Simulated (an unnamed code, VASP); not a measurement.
# N: VASP beside the unnamed code

```
N
1.0
     2.55495    0.00000    0.00000
    -1.27747    2.21265    0.00000
     0.00000    0.00000    2.43618
N
2
Direct
  0.66667 0.33333 0.25000
  0.33333 0.66667 0.75000
```

Alike in both runs: task single point; functional r2SCAN; k mesh 12 × 12 × 10; occupations fermi-dirac, width 0.02 eV; no spin polarisation.

|  | VASP | unnamed code |
| --- | --- | --- |
| version | VASP 6.6.1 | unnamed code |
| potentials or method | VASP PAW PBE potentials, release 64 (N) | plane waves, PAW |
| plane-wave cutoff (eV) | 660 | 500 |
| valence electrons in the cell | 10 | 10 |

|  | VASP | unnamed code | unnamed code less VASP |
| --- | --- | --- | --- |
| pressure (GPa) | 1.4 | 1.5 | +0.14 |
| traceless stress, the component that is largest in VASP (GPa) | -0.24 | -0.32 | -0.079 |

VASP's potentials were made for PBE, not for r2SCAN. With one functional, cell and mesh, what is left measures potentials, basis and numerics.

How long it took:

|  | VASP | unnamed code |
| --- | --- | --- |
| wall time | not given | 3.5 s |
| run on | 1 core | 1 thread |
| processor | Intel Xeon 8259CL | Arm Neoverse V1 |
| launch command | `mpirun -np 1 vasp_std > vasp.out` | `dft run input.yaml --threads 1 --pin off --max-ram 2304MiB --backend cpu --events-out ev --progress --plain --runs-dir out` |

Each time is that of a single run on a host shared with other jobs, which can slow it. A time includes anything else that the run computed. The unnamed code was a development build.
